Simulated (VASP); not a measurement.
# SnGeTe2 (R-3m) in VASP: notebook

Aim: see how the results for SnGeTe2 move with the level of theory and the settings. Levels: r2SCAN, PBE. Tasks: single point.

Everything below comes from runs of VASP 6.6.1. Logs are shortened: lines on timing, memory, paths and dates and some standing lists are left out, and cuts for length are marked.

### Step 1. The cell of the first run

Symmetry: R-3m, No. 166, trigonal system. The conventional cell has a = 4.447 Å, b = 4.447 Å, c = 21.864 Å, α = 90.00°, β = 90.00°, γ = 120.00°. Within 4.1 Å of Ge (site symmetry -3m) lie 6 Te at 3.08 Å. Sn (site symmetry -3m) has 6 Te at 3.22 Å within 4.2 Å. Within 4.7 Å of Te (site symmetry 3m) lie 3 Ge at 3.08 Å and 3 Sn at 3.22 Å and 12 Te at 4.25 to 4.67 Å.

### Step 2. Single point, r2SCAN (31.21 Å³/atom)

POSCAR

```
SnGeTe2
1.0
    2.2237410061      1.2838774685      7.2881168050
   -2.2237410061      1.2838774685      7.2881168050
    0.0000000000     -2.5677549369      7.2881168050
Ge Sn Te
1 1 2
Direct
    1.0000000000      0.0000000000      0.0000000000
    0.5000000000      0.5000000000      0.5000000000
    0.2557924949      0.2557924949      0.2557924949
    0.7442075051      0.7442075051      0.7442075051
```

INCAR.step1

```
PREC = Accurate
ENCUT = 520
ISMEAR = 0
SIGMA = 0.01
LREAL = F
LASPH = T
NELM = 60
NBANDS = 28
GGA = PE
ALGO = Normal
EDIFF = 1E-4
LWAVE = T
LCHARG = F
```

INCAR.step2

```
PREC = Accurate
ENCUT = 520
EDIFF = 1E-6
ISMEAR = 0
SIGMA = 0.01
LREAL = F
LASPH = T
NELM = 60
ALGO = Normal
ISIF = 2
LWAVE = F
LCHARG = F
METAGGA = R2SCAN
LMIXTAU = T
NBANDS = 28
ISTART = 1
```

KPOINTS

```
Automatic mesh
0
Gamma
  6 6 6
```

Potentials or basis: VASP PAW PBE potentials, release 64 (Ge_d, Sn_d, Te).

The run is started by

```sh
$ cat potpaw_PBE.64/Ge_d/POTCAR potpaw_PBE.64/Sn_d/POTCAR potpaw_PBE.64/Te/POTCAR > POTCAR
$ cp INCAR.step1 INCAR
$ mpirun -np 1 vasp_std > vasp.out
$ cp INCAR.step2 INCAR
$ mpirun -np 1 vasp_std > vasp.out
```

OUTCAR:

```text
PREC = Accurate
   ENCUT = 520
   EDIFF = 1E-6
   ISMEAR = 0
   LREAL = F
   LASPH = T
   NELM = 60
   ISIF = 2
   METAGGA = R2SCAN
   ISTART = 1

 ion  position               nearest neighbor table
   1  0.000  0.000  0.000-   4 3.08   3 3.08   4 3.08   4 3.08   3 3.08   3 3.08
   2  0.500  0.500  0.500-   3 3.22   4 3.22   3 3.22   3 3.22   4 3.22   4 3.22
   3  0.256  0.256  0.256-   1 3.08   1 3.08   1 3.08   2 3.22   2 3.22   2 3.22
   4  0.744  0.744  0.744-   1 3.08   1 3.08   1 3.08   2 3.22   2 3.22   2 3.22

  LATTYP: Found a trigonal (rhomboedric) cell.
 ALAT       =     7.7272253739
 COS(alpha) =     0.8343653301

  Lattice vectors:

 A1 = (   2.2237410061,   1.2838774685,   7.2881168050)
 A2 = (  -2.2237410061,   1.2838774685,   7.2881168050)
 A3 = (   0.0000000000,  -2.5677549369,   7.2881168050)

Analysis of symmetry for initial positions (statically):
=====================================================================
 Subroutine PRICEL returns:
 Original cell was already a primitive cell.

 Routine SETGRP: Setting up the symmetry group for a
 trigonal (rhombohedral) supercell.

 Subroutine GETGRP returns: Found 12 space group operations
 (whereof 12 operations were pure point group operations)
 out of a pool of 12 trial point group operations.

The static configuration has the point symmetry D_3d.

Analysis of symmetry for dynamics (positions and initial velocities):
=====================================================================
 Subroutine PRICEL returns:
 Original cell was already a primitive cell.

 Routine SETGRP: Setting up the symmetry group for a
 trigonal (rhombohedral) supercell.

 Subroutine GETGRP returns: Found 12 space group operations
 (whereof 12 operations were pure point group operations)
 out of a pool of 12 trial point group operations.

The dynamic configuration has the point symmetry D_3d.

 Subroutine INISYM returns: Found 12 space group operations
 (whereof 12 operations are pure point group operations),
 and found     1 'primitive' translations

----------------------------------------------------------------------------------------

                                     Primitive cell

  volume of cell :     124.8459

  direct lattice vectors                    reciprocal lattice vectors
     2.223741006  1.283877469  7.288116805     0.224846328  0.129815088  0.045736552
    -2.223741006  1.283877469  7.288116805    -0.224846328  0.129815088  0.045736552
     0.000000000 -2.567754937  7.288116805     0.000000000 -0.259630176  0.045736552

  length of vectors
     7.727225374  7.727225374  7.727225374     0.263627883  0.263627883  0.263627883

  position of ions in fractional coordinates (direct lattice)
     0.000000000  0.000000000  0.000000000
     0.500000000  0.500000000  0.500000000
     0.255792495  0.255792495  0.255792495
     0.744207505  0.744207505  0.744207505

  ion indices of the primitive-cell ions
   primitive index   ion index
                 1           1
                 2           2
                 3           3
                 4           4

----------------------------------------------------------------------------------------

 KPOINTS: Automatic mesh

Automatic generation of k-mesh.
 Grid dimensions read from file:
 generate k-points for:    6    6    6

 Generating k-lattice:

  Cartesian coordinates                     Fractional coordinates (reciprocal lattice)
     0.037474388  0.021635848  0.007622759     0.166666667  0.000000000  0.000000000
    -0.037474388  0.021635848  0.007622759     0.000000000  0.166666667  0.000000000
     0.000000000 -0.043271696  0.007622759    -0.000000000 -0.000000000  0.166666667

  Length of vectors
     0.043937980  0.043937980  0.043937980

  Shift w.r.t. Gamma in fractional coordinates (k-lattice)
     0.000000000  0.000000000  0.000000000

 Subroutine IBZKPT returns following result:
 ===========================================

 Found     32 irreducible k-points:

 Following reciprocal coordinates:
            Coordinates               Weight
  0.000000  0.000000  0.000000      1.000000
  0.166667 -0.000000  0.000000      6.000000
  0.333333 -0.000000  0.000000      6.000000
  0.500000  0.000000  0.000000      3.000000
  0.166667  0.166667  0.000000      6.000000
  0.333333  0.166667  0.000000     12.000000
[... 16 lines left out ...]
  0.500000  0.500000  0.166667      6.000000
 -0.333333  0.500000  0.166667     12.000000
 [... further k-points ...]
   k-points           NKPTS =     32   k-points in BZ     NKDIM =     32   number of bands    NBANDS=     28
   number of dos      NEDOS =    301   number of ions     NIONS =      4
   total plane-waves  NPLWV = 216000
   dimension x,y,z NGX =    60 NGY =   60 NGZ =   60
   dimension x,y,z NGXF=   120 NGYF=  120 NGZF=  120
   ions per type =               1   1   2
   NGX,Y,Z   is equivalent  to a cutoff of  12.91, 12.91, 12.91 a.u.
   NGXF,Y,Z  is equivalent  to a cutoff of  25.82, 25.82, 25.82 a.u.
 SYSTEM =  unknown system
   PREC   = accura    normal or accurate (medium, high low for compatibility)
   ISTART =      1    job   : 0-new  1-cont  2-samecut
   ICHARG =      0    charge: 1-file 2-atom 10-const
   ISPIN  =      1    spin polarized calculation?
   LNONCOLLINEAR =      F non collinear calculations
   LSORBIT =      F    spin-orbit coupling
   LASPH  =      T    aspherical Exc in radial PAW
   ENCUT  =  520.0 eV  38.22 Ry    6.18 a.u.  14.37 14.37 14.37*2*pi/ulx,y,z
   NELM   =     60;   NELMIN=  2; NELMDL=  0     # of ELM steps
   EDIFF  = 0.1E-05   stopping-criterion for ELM
   LREAL  =      F    real-space projection
   EDIFFG = 0.1E-04   stopping-criterion for IOM
   NSW    =      0    number of steps for IOM
   IBRION =     -1    ionic relax: 0-MD 1-quasi-New 2-CG
   NFREE  =      0    steps in history (QN), initial steepest desc. (CG)
   ISIF   =      2    stress and relaxation
   ISYM   =      2    0-nonsym 1-usesym 2-fastsym
   POTIM  = 0.5000    time-step for ionic-motion
   TEBEG  =    0.0;   TEEND  =   0.0 temperature during run
   PSTRESS=    0.0 pullay stress
   NELECT =      40.0000    total number of electrons
   NUPDOWN=      -1.0000    fix difference up-down
   EMIN   =  10.00;   EMAX   =-10.00  energy-range for DOS
   EFERMI =   0.00;   METHOD = LEGACY
   ISMEAR =     0;   SIGMA  =   0.01  broadening in eV -4-tet -1-fermi 0-gaus
   EFERMI_NEDOS =   21; number of points for ismear=-14 and -15
   IALGO  =     38    algorithm
   IMIX   =      4    mixing-type and parameters
     AMIX     =   0.40;   BMIX     =  1.00
     AMIX_MAG =   1.60;   BMIX_MAG =  1.00
  volume/ion in A,a.u.               =      31.21       210.63
  Fermi-wavevector in a.u.,A,eV,Ry     =   1.120220  2.116909 17.073858  1.254893
  Thomas-Fermi vector in A             =   2.256865
   LORBIT       =      0    0 simple, 1 ext, 2 COOP (PROOUT), +10 PAW based schemes
   METAGGA = R2SCAN    functional components
   LHFCALC =     F    Hartree Fock is set to
   AEXX    =    0.0000 exact exchange contribution
   IVDW    =     0    specifies the selected vdW correction
   LEPSILON=     F    determine dielectric tensor
   LRPA    =     F    only Hartree local field effects (RPA)
 non-spin polarized calculation
 Gauss-broadening in eV      SIGMA  =   0.01
  energy-cutoff  :      520.00
  volume of cell :      124.85
 maximum number of plane-waves:      3382
 NGX is ok and might be reduce to    60
   NGX = 29   NGY = 29   NGZ = 29

 number of electron      40.0000005 magnetization

 Free energy of the ion-electron system (eV)
  ---------------------------------------------------
  ext. energy  EPLUGINS =         0.00000000
  ---------------------------------------------------
  free energy    TOTEN  =       -89.88119354 eV

  energy without entropy =      -89.88119354  energy(sigma->0) =      -89.88119354

 E-fermi :   5.7312     XC(G=0):  -9.9134

 val. band max:        5.5875717089   @ k =   0.0000   0.0000   0.0000
 cond. band min:       6.0498541826   @ k =   0.5000   0.5000   0.0000
 fundamental gap:      0.4622824737
 Fermi energy:         5.7311826667

 k-point     1 :       0.0000    0.0000    0.0000
  band No.  band energies     occupation
      1     -20.2401      2.00000
      2     -20.2401      2.00000
      3     -20.2336      2.00000
      4     -20.2336      2.00000
      5     -20.2325      2.00000
      6     -16.8907      2.00000
[... 20 lines left out ...]
     27      11.1392      0.00000
     28      11.1877      0.00000

 k-point     2 :       0.1667   -0.0000    0.0000
  band No.  band energies     occupation
      1     -20.2405      2.00000
      2     -20.2399      2.00000
      3     -20.2337      2.00000
      4     -20.2335      2.00000
      5     -20.2323      2.00000
      6     -16.8921      2.00000
[... 20 lines left out ...]
     27      10.5919      0.00000
     28      11.9769      0.00000

 k-point     3 :       0.3333   -0.0000    0.0000
  band No.  band energies     occupation
      1     -20.2412      2.00000
      2     -20.2395      2.00000
      3     -20.2339      2.00000
      4     -20.2332      2.00000
      5     -20.2318      2.00000
      6     -16.8954      2.00000
[... 20 lines left out ...]
     27      11.0715      0.00000
     28      11.5046      0.00000

 k-point     4 :       0.5000    0.0000    0.0000
  band No.  band energies     occupation
      1     -20.2416      2.00000
      2     -20.2393      2.00000
      3     -20.2340      2.00000
      4     -20.2330      2.00000
      5     -20.2316      2.00000
      6     -16.8972      2.00000
[... 578 lines left out ...]
     27      11.5710      0.00000
     28      12.3889      0.00000

 k-point    23 :       0.5000    0.5000    0.1667
  band No.  band energies     occupation
      1     -20.2412      2.00000
      2     -20.2395      2.00000
      3     -20.2339      2.00000
      4     -20.2332      2.00000
      5     -20.2318      2.00000
      6     -16.8954      2.00000
[... 20 lines left out ...]
     27      10.3350      0.00000
     28      12.4562      0.00000

 k-point    24 :      -0.3333    0.5000    0.1667
  band No.  band energies     occupation
      1     -20.2412      2.00000
      2     -20.2397      2.00000
      3     -20.2338      2.00000
      4     -20.2332      2.00000
      5     -20.2316      2.00000
      6     -16.8951      2.00000
[... 20 lines left out ...]
     27      10.8947      0.00000
     28      12.0687      0.00000

 [... further k-points ...]

------------------------ aborting loop because EDIFF is reached ----------------------------------------

  FORCE on cell =-STRESS in cart. coord.  units (eV):
  Direction    XX          YY          ZZ          XY          YZ          ZX
  --------------------------------------------------------------------------------------
  -------------------------------------------------------------------------------------
  Total       -1.9535300     -1.9535300     -1.9710411      0.0000000     -0.0000000      0.0000000
  in kB      -25.0701143    -25.0701143    -25.2948385      0.0000000     -0.0000000      0.0000000
  external PRESSURE =     -25.1450224 kB  Pullay stress =       0.0000000 kB

 VOLUME and BASIS-vectors are now :
 -----------------------------------------------------------------------------
  energy-cutoff  :      520.00
  volume of cell :      124.85
      direct lattice vectors                 reciprocal lattice vectors
     2.223741006  1.283877469  7.288116805     0.224846328  0.129815088  0.045736552
    -2.223741006  1.283877469  7.288116805    -0.224846328  0.129815088  0.045736552
     0.000000000 -2.567754937  7.288116805     0.000000000 -0.259630176  0.045736552

 POSITION                                       TOTAL-FORCE (eV/Angst)
 -----------------------------------------------------------------------------------
      0.00000      0.00000      0.00000        -0.000000     -0.000000      0.000000
      0.00000      0.00000     10.93218         0.000000     -0.000000     -0.000000
      0.00000      0.00000      5.59274        -0.000000     -0.000000     -0.005479
      0.00000      0.00000     16.27161        -0.000000      0.000000      0.005479
 -----------------------------------------------------------------------------------
    total drift:                                0.000000      0.000000      0.000000

  FREE ENERGIE OF THE ION-ELECTRON SYSTEM (eV)
  ---------------------------------------------------
  free  energy   TOTEN  =       -89.8811935410 eV

  energy  without entropy=      -89.8811935410  energy(sigma->0) =      -89.88119354
```

Wall time 7.6 min (1 thread of Intel Xeon 6975P-C (Granite Rapids), shared host); peak memory 0.59 GiB.

What came out:

```
Free energy            : -89.8812 eV
Pressure               : -2.5 GPa
Largest force          : 0.005 eV/Å
Band gap on the k mesh : 0.46 eV (least direct gap 0.50 eV)
```

Forces in eV/Å, atoms in the order of the input:
```
Ge   0.000  0.000  0.000
Sn   0.000  0.000  0.000
Te   0.000  0.000 -0.005
Te   0.000  0.000  0.005
```

Caveat: the PAW data sets were made with another functional, which shifts forces and pressure a little; spin-orbit coupling is left out, which moves the levels of the heavy elements. A k mesh can miss the band edges.

[end of part 1 of 2]
